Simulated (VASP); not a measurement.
# Zn in VASP: single point with PBE

Aim: the single point of Zn with PBE.

Everything below comes from runs of VASP 6.6.1. Logs are shortened: lines on timing, memory, paths and dates and some standing lists are left out, and cuts for length are marked.

## 1. The cell of the first run

The cell holds a sublattice, 1 atom: a = 5.339 Å, b = 5.339 Å, c = 5.898 Å, α = 63.09°, β = 63.09°, γ = 60.00°.

## 2. Single point, PBE

INCAR reads:

```
PREC = Accurate ; ENCUT = 400
EDIFF = 1E-6 ; ISMEAR = 0
SIGMA = 0.1 ; LREAL = False
LASPH = True ; NELM = 120
ALGO = Normal ; ISIF = 2
LWAVE = False ; LCHARG = False
GGA = PE ; ISYM = 0
NBANDS = 12 ; GGA_COMPAT = False
```

KPOINTS reads:

```
Automatic mesh
0
Gamma
  9 9 8
```

POSCAR reads:

```
Zn
1.0
   -2.6697398445      4.6241250537      0.0000000000
   -5.3394796890      0.0000000000      0.0000000000
   -2.6697398445      1.5413750179      5.0286497429
Zn
1
Direct
    0.5000000000      0.5000000000      0.5000000000
```

Potentials or basis: VASP PAW PBE potentials, release 64 (Zn).

Launch:

```sh
$ cat potpaw_PBE.64/Zn/POTCAR > POTCAR
$ mpirun -np 1 vasp_std > vasp.out
```

OUTCAR:

```text
PREC = Accurate
   ENCUT = 400
   EDIFF = 1E-6
   ISMEAR = 0
   LREAL = False
   LASPH = True
   NELM = 120
   ISIF = 2
   GGA = PE
   ISYM = 0

 ion  position               nearest neighbor table
   1  0.500  0.500  0.500-

IMPORTANT INFORMATION: All symmetrisations will be switched off!
NOSYMM: (Re-)initialisation of all symmetry stuff for point group C_1.

----------------------------------------------------------------------------------------

                                     Primitive cell

  volume of cell :     124.1595

  direct lattice vectors                    reciprocal lattice vectors
    -2.669739845  4.624125054  0.000000000     0.000000000  0.216257127 -0.066286846
    -5.339479689  0.000000000  0.000000000    -0.187284166 -0.108128564 -0.066286846
    -2.669739845  1.541375018  5.028649743     0.000000000  0.000000000  0.198860539

  length of vectors
     5.339479689  5.339479689  5.898361300     0.226188176  0.226188176  0.198860539

  position of ions in fractional coordinates (direct lattice)
     0.500000000  0.500000000  0.500000000

  ion indices of the primitive-cell ions
   primitive index   ion index
                 1           1

----------------------------------------------------------------------------------------

 KPOINTS: Automatic mesh

Automatic generation of k-mesh.
 Grid dimensions read from file:
 generate k-points for:    9    9    8

 Generating k-lattice:

  Cartesian coordinates                     Fractional coordinates (reciprocal lattice)
     0.000000000  0.024028570 -0.007365205     0.111111111  0.000000000 -0.000000000
    -0.020809352 -0.012014285 -0.007365205    -0.000000000  0.111111111 -0.000000000
     0.000000000  0.000000000  0.024857567     0.000000000  0.000000000  0.125000000

  Length of vectors
     0.025132020  0.025132020  0.024857567

  Shift w.r.t. Gamma in fractional coordinates (k-lattice)
     0.000000000  0.000000000  0.000000000

 -----------------------------------------------------------------------------
|                                                                             |
|           W    W    AA    RRRRR   N    N  II  N    N   GGGG   !!!           |
|           W    W   A  A   R    R  NN   N  II  NN   N  G    G  !!!           |
|           W    W  A    A  R    R  N N  N  II  N N  N  G       !!!           |
|           W WW W  AAAAAA  RRRRR   N  N N  II  N  N N  G  GGG   !            |
|           WW  WW  A    A  R   R   N   NN  II  N   NN  G    G                |
|           W    W  A    A  R    R  N    N  II  N    N   GGGG   !!!           |
|                                                                             |
|     Your reciprocal lattice and k-lattice belong to different lattice       |
|     classes:                                                                |
|                                                                             |
|        The reciprocal lattice is rhombohedral (trigonal),                   |
[... 77 lines left out ...]
   IMIX   =      4    mixing-type and parameters
     AMIX     =   0.40;   BMIX     =  1.00
     AMIX_MAG =   1.60;   BMIX_MAG =  1.00
  volume/ion in A,a.u.               =     124.16       837.87
  Fermi-wavevector in a.u.,A,eV,Ry     =   0.751292  1.419736  7.679663  0.564439
  Thomas-Fermi vector in A             =   1.848239
   LORBIT       =      0    0 simple, 1 ext, 2 COOP (PROOUT), +10 PAW based schemes
   GGA     = PE    functional components
   LHFCALC =     F    Hartree Fock is set to
   AEXX    =    0.0000 exact exchange contribution
   IVDW    =     0    specifies the selected vdW correction
   LEPSILON=     F    determine dielectric tensor
   LRPA    =     F    only Hartree local field effects (RPA)
 non-spin polarized calculation
 Gauss-broadening in eV      SIGMA  =   0.10
  energy-cutoff  :      400.00
  volume of cell :      124.16
 maximum number of plane-waves:      2272
   NGX = 17   NGY = 17   NGZ = 19

 number of electron      12.0000012 magnetization

 Free energy of the ion-electron system (eV)
  ---------------------------------------------------
  ext. energy  EPLUGINS =         0.00000000
  ---------------------------------------------------
  free energy    TOTEN  =        -0.03500279 eV

  energy without entropy =       -0.03500279  energy(sigma->0) =       -0.03500279

 E-fermi :  -4.4241     XC(G=0):  -3.7335

 val. band max:       -4.9045987875   @ k =  -0.3333   0.2222   0.5000
 cond. band min:      -1.3484349540   @ k =   0.0000   0.0000   0.5000
 fundamental gap:      3.5561638336
 Fermi energy:        -4.4240579066

 k-point     1 :       0.0000    0.0000    0.0000
  band No.  band energies     occupation
      1      -9.2385      2.00000
      2      -9.2372      2.00000
      3      -9.2372      2.00000
      4      -9.2350      2.00000
      5      -9.2350      2.00000
      6      -5.5292      2.00000
      7       0.7574      0.00000
      8       1.3693      0.00000
      9       1.3693      0.00000
     10       1.6591      0.00000
     11       4.1736      0.00000
     12       5.2062      0.00000
[... 331 lines left out ...]
 k-point    24 :       0.0000    0.3333    0.0000
  band No.  band energies     occupation
      1      -9.2384      2.00000
      2      -9.2366      2.00000
      3      -9.2359      2.00000
      4      -9.2348      2.00000
      5      -9.2333      2.00000
      6      -5.1696      2.00000
      7      -0.8233      0.00000
      8       0.7040      0.00000
      9       1.0185      0.00000
     10       2.5831      0.00000
     11       4.2483      0.00000
     12       4.6955      0.00000

 [... further k-points ...]

------------------------ aborting loop because EDIFF is reached ----------------------------------------

  FORCE on cell =-STRESS in cart. coord.  units (eV):
  Direction    XX          YY          ZZ          XY          YZ          ZX
  --------------------------------------------------------------------------------------
  -------------------------------------------------------------------------------------
  Total       -0.1140316     -0.1129052     -0.0933612      0.0009766     -0.0005911      0.0010246
  in kB       -1.4714854     -1.4569502     -1.2047506      0.0126024     -0.0076271      0.0132210
  external PRESSURE =      -1.3777287 kB  Pullay stress =       0.0000000 kB

 VOLUME and BASIS-vectors are now :
 -----------------------------------------------------------------------------
  energy-cutoff  :      400.00
  volume of cell :      124.16
      direct lattice vectors                 reciprocal lattice vectors
    -2.669739845  4.624125054  0.000000000     0.000000000  0.216257127 -0.066286846
    -5.339479689  0.000000000  0.000000000    -0.187284166 -0.108128564 -0.066286846
    -2.669739845  1.541375018  5.028649743     0.000000000  0.000000000  0.198860539

 POSITION                                       TOTAL-FORCE (eV/Angst)
 -----------------------------------------------------------------------------------
     -5.33948      3.08275      2.51432        -0.000000     -0.000000     -0.000000
 -----------------------------------------------------------------------------------
    total drift:                               -0.000000     -0.000000     -0.000000

  FREE ENERGIE OF THE ION-ELECTRON SYSTEM (eV)
  ---------------------------------------------------
  free  energy   TOTEN  =        -0.0350027851 eV

  energy  without entropy=       -0.0350027851  energy(sigma->0) =       -0.03500279
```

OSZICAR:

```text
N       E                     dE             d eps       ncg     rms          rms(c)
DAV:   1     0.386644444102E+02    0.38664E+02   -0.42483E+03  7800   0.652E+02
DAV:   2     0.146115653306E+01   -0.37203E+02   -0.36750E+02  8596   0.161E+02
DAV:   3    -0.269266991102E-01   -0.14881E+01   -0.14869E+01  9240   0.350E+01
DAV:   4    -0.348803619308E-01   -0.79537E-02   -0.79534E-02  8556   0.281E+00
DAV:   5    -0.349309183598E-01   -0.50556E-04   -0.50556E-04  9192   0.182E-01    0.551E-02
DAV:   6    -0.349779685885E-01   -0.47050E-04   -0.30459E-05  8544   0.606E-02    0.292E-02
DAV:   7    -0.350017874039E-01   -0.23819E-04   -0.44815E-05  8368   0.493E-02    0.285E-03
DAV:   8    -0.350027850857E-01   -0.99768E-06   -0.16967E-06  9096   0.132E-02
   1 F= -.35002785E-01 E0= -.35002785E-01  d E =-.265384E-12
```

stdout:

```text
POSCAR found type information on POSCAR Zn
 POSCAR found :  1 types and       1 ions
 scaLAPACK will be used
 LDA part: xc-table for (Slater+PW92), standard interpolation
 -----------------------------------------------------------------------------
|                                                                             |
|           W    W    AA    RRRRR   N    N  II  N    N   GGGG   !!!           |
|           W    W   A  A   R    R  NN   N  II  NN   N  G    G  !!!           |
|           W    W  A    A  R    R  N N  N  II  N N  N  G       !!!           |
|           W WW W  AAAAAA  RRRRR   N  N N  II  N  N N  G  GGG   !            |
|           WW  WW  A    A  R   R   N   NN  II  N   NN  G    G                |
|           W    W  A    A  R    R  N    N  II  N    N   GGGG   !!!           |
|                                                                             |
|     Your reciprocal lattice and k-lattice belong to different lattice       |
|     classes:                                                                |
|                                                                             |
|        The reciprocal lattice is rhombohedral (trigonal),                   |
|        whereas your k-lattice is base-centered monoclinic.                  |
|                                                                             |
|     Results are often still useful ...                                      |
|                                                                             |
 -----------------------------------------------------------------------------

 POSCAR, INCAR and KPOINTS ok, starting setup
 FFT: planning ... GRIDC
 FFT: planning ... GRID_SOFT
 FFT: planning ... GRID
 WAVECAR not read
 entering main loop
```

Run time: 94 s. Hardware: 1 thread of Oxide Virtual Turin-like, shared host; peak memory 0.41 GiB.

Results:

| Item | Value |
| --- | --- |
| Free energy | -0.0350 eV |
| Pressure | -0.1 GPa |
| Band gap on the k mesh | 3.56 eV (least direct gap 3.79 eV) |
